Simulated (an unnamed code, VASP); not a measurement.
V: VASP beside the unnamed code

Contents of INCAR:

```
ALGO     = Normal         # electronic algorithm
EDIFF    = 1E-6           # SCF threshold, eV
ENCUT    = 500            # plane-wave cutoff, eV
GGA      = PE             # functional
GGA_COMPAT= False        
ISIF     = 2              # what is computed and relaxed
ISMEAR   = -1             # smearing method
ISPIN    = 2              # spin polarisation
LASPH    = True           # aspherical terms in the spheres
LCHARG   = False          # write CHGCAR
LDAU     = True           # DFT+U
LDAUJ    = 0            
LDAUL    = 2              # shell
LDAUPRINT= 1            
LDAUTYPE = 2            
LDAUU    = 4.3            # U, eV
LMAXMIX  = 4              # l up to which the mixer works
LORBIT   = 11             # projections on sites
LREAL    = False          # projectors in reciprocal space
LWAVE    = False          # write WAVECAR
MAGMOM   = 0.06 0.06      # initial moments
NBANDS   = 24             # bands
NELM     = 200            # most SCF steps
PREC     = Accurate       # precision mode
SIGMA    = 0.1            # smearing width, eV
```

KPOINTS

```
k-points
0
Gamma
  10 10 10
```

POSCAR

```
V
1.0
    3.0240000000      0.0000000000      0.0000000000
    0.0000000000      3.0240000000      0.0000000000
    0.0000000000      0.0000000000      3.0240000000
V
2
Direct
    0.0000000000      0.0000000000      0.0000000000
    0.5000000000      0.5000000000      0.5000000000
```

Input for the unnamed code:

```yaml
crystal:
  lattice:
    - [3.024, 0.0, 0.0]
    - [0.0, 3.024, 0.0]
    - [0.0, 0.0, 3.024]
  atoms:
    - { symbol: V, position: [0.0, 0.0, 0.0], spin: 0.06 }
    - { symbol: V, position: [0.5, 0.5, 0.5], spin: 0.06 }
magnetization:
  spin_polarized: true
hamiltonian:
  xc: pbe
  pseudopotentials: { kind: paw }
  hubbard: { sites: [{ species: V, l: d, u_eff: 4.3 }] }
basis:
  ecutwfc: 420
kpoints:
  mp_grid: { grid: [10, 10, 10] }
scf:
  occupations: { method: fermi_dirac, width: 0.1 }
  lower_state_search: "off"
output:
  forces: true
  stress: true
```

Change from the starting cell: parallel moments scaled by 0.03, plain SCF.

Alike in both runs: task single point; functional PBE; k mesh 10 × 10 × 10; occupations fermi-dirac, width 0.1 eV; collinear spin; Hubbard terms V d U = 4.3 eV.

```csv
,VASP,unnamed code
version,VASP 6.6.1,unnamed code
potentials or method,"VASP PAW PBE potentials, release 64 (V_sv)","PAW, plane waves, scalar-relativistic"
plane-wave cutoff (eV),500,420
valence electrons in the cell,26,26
```

```csv
,VASP,unnamed code,unnamed code less VASP
pressure (GPa),7.4,33.3,+25.84
net moment per atom (μB),0.00,1.89,+1.894
size of the moment on the site where the two differ most (μB),0.00,1.62,+1.621
```

The net moments are unlike, so the other rows may belong to different states. Site moments also hang on the region over which each program counts them. The programs project onto different local orbitals, so the same U acts differently, and such runs can settle in different states. The unnamed code's warnings: filled band counts differ across k points.
